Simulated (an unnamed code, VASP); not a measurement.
## Re: VASP beside the unnamed code

Contents of INCAR:

```
SYSTEM = Re
PREC = Accurate ; ENCUT = 600
EDIFF = 1E-6 ; ISMEAR = -1
SIGMA = 0.1 ; LREAL = .FALSE.
LASPH = .TRUE. ; NELM = 120
ALGO = Normal ; ISIF = 2
LWAVE = .FALSE. ; LCHARG = .FALSE.
GGA = PE ; NBANDS = 10
GGA_COMPAT = .FALSE.
```

Contents of KPOINTS:

```
regular mesh
0
G
  18 18 18
  0 0 0
```

File POSCAR:

```
Re
1.0
    0.0000000000      1.8226564784      1.8226564784
    1.8226564784      0.0000000000      1.8226564784
    1.8226564784      1.8226564784      0.0000000000
Re
1
Direct
    0.0000000000      0.0000000000      0.0000000000
```

Input for the unnamed code:

```yaml
crystal:
  lattice:
    - [0.0, 1.8226564784, 1.8226564784]
    - [1.8226564784, 0.0, 1.8226564784]
    - [1.8226564784, 1.8226564784, 0.0]
  atoms:
    - { symbol: Re, position: [0.0, 0.0, 0.0] }
kpoints:
  mp_grid: { grid: [18, 18, 18] }
scf:
  occupations: { method: fermi_dirac, width: 0.1 }
hamiltonian:
  xc: pbe
  pseudopotentials: { kind: paw }
output:
  forces: true
  stress: true
  eigenvalues: true
```

Change from the starting cell: volume scaled by 0.807, to set the pressure.

Alike in both runs: task single point; functional PBE; k mesh 18 × 18 × 18; occupations fermi-dirac, width 0.1 eV; no spin polarisation.

```csv
,VASP,unnamed code
version,VASP 6.6.1,unnamed code
potentials or method,"VASP PAW PBE potentials, release 64 (Re)","PAW with the unnamed code's default frozen-core files, scalar-relativistic"
plane-wave cutoff (eV),600,420
valence electrons in the cell,7,15
```

VASP gave:

* pressure (GPa): 126.3

Problem. What did the unnamed code give for the same quantities?

Solution. Pressure (GPa): 123.6.

Both programs put the cell under a high pressure, so it lies far from rest at this level. VASP's potentials hold 7 valence electrons a cell and the unnamed code's 15, so a difference there can come from the potentials and not from the codes.

Spin-orbit coupling is off throughout. Noted on VASP's run: the cell as given lies far from equilibrium.

Run times:

|  | VASP | unnamed code |
| --- | --- | --- |
| wall time | not given | 1.9 s |
| run on | 1 core | 1 thread |
| processor | Intel Xeon 8259CL | Arm Neoverse V1 |
| launch command | `mpirun -np 1 vasp_std > vasp.out` | `dft run input.yaml --threads 1 --pin off --max-ram 3584MiB --backend cpu --events-out ev --progress --plain --runs-dir out` |

Each run was timed once on a host shared with other jobs, which can slow it. A time includes anything else that the run computed. The unnamed code was a development build.
